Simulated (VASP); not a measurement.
The system is NaTlS2.

```
CELL_PARAMETERS angstrom
4.16283 0.00000 0.00000
0.00000 4.16283 0.00000
0.00000 0.00000 6.67176
ATOMIC_POSITIONS crystal
Na 0.00000 0.00000 0.00000
S 0.00000 0.50000 0.27060
S 0.50000 0.00000 0.72940
Tl 0.50000 0.50000 0.50000
```

```yaml
Program: VASP 6.6.1
Task: relaxation of cell and atoms
Functional: LDA
Potentials_or_basis: VASP PAW LDA potentials, release 64 (Na_pv, S, Tl_d)
Cutoff: 600 eV
k_mesh: 6 × 6 × 4
Occupations: fermi-dirac, width 0.02 eV
Spin: no spin polarisation
```

At the start: pressure -3.1 GPa; volume 28.90 Å³/atom.

Problem. Where does the relaxation end?

Solution. Over 11 steps the energy falls by 23.8 meV/atom and the volume is 26.53 Å³/atom (-8.2 %); space group P-4m2 (No. 115, to 0.1 Å) before and after.

Step by step:
| step | energy change (eV) | largest force (eV/Å) | pressure (GPa) | volume (Å³) |
| --- | --- | --- | --- | --- |
| 1 | 0.0000 | 0.2542 | -3.07 | 115.62 |
| 2 | -0.0891 | 0.2128 | 0.24 | 106.59 |
| 3 | -0.0897 | 0.1703 | -0.12 | 107.27 |
| 4 | -0.0897 | 0.1807 | -0.02 | 107.11 |
| 5 | -0.0927 | 0.1206 | 0.01 | 106.72 |
| 6 | -0.0951 | 0.0157 | 0.05 | 106.04 |
| 7 | -0.0951 | 0.0006 | 0.06 | 105.95 |
| 8 | -0.0951 | 0.0040 | 0.06 | 105.98 |
| 9 | -0.0951 | 0.0079 | -0.04 | 106.19 |
| 10 | -0.0951 | 0.0044 | -0.03 | 106.14 |
| 11 | -0.0951 | 0.0030 | -0.01 | 106.11 |

Final structure:
```
Na S Tl
1.0
     4.03250    0.00000    0.00000
     0.00000    4.03250    0.00000
     0.00000    0.00000    6.52546
Na S Tl
1 2 1
Direct
  0.00000 0.00000 0.00000
  0.00000 0.50000 0.26869
  0.50000 0.00000 0.73131
  0.50000 0.50000 0.50000
```

The LDA cell relaxation behind this (4 atoms in its input) took 5.2 min of wall time on one MPI rank of Intel Xeon Platinum 8124M (Skylake/Cascade Lake). The command was `mpirun -np 1 vasp_std > vasp.out`. The host was shared, so the time is rough.
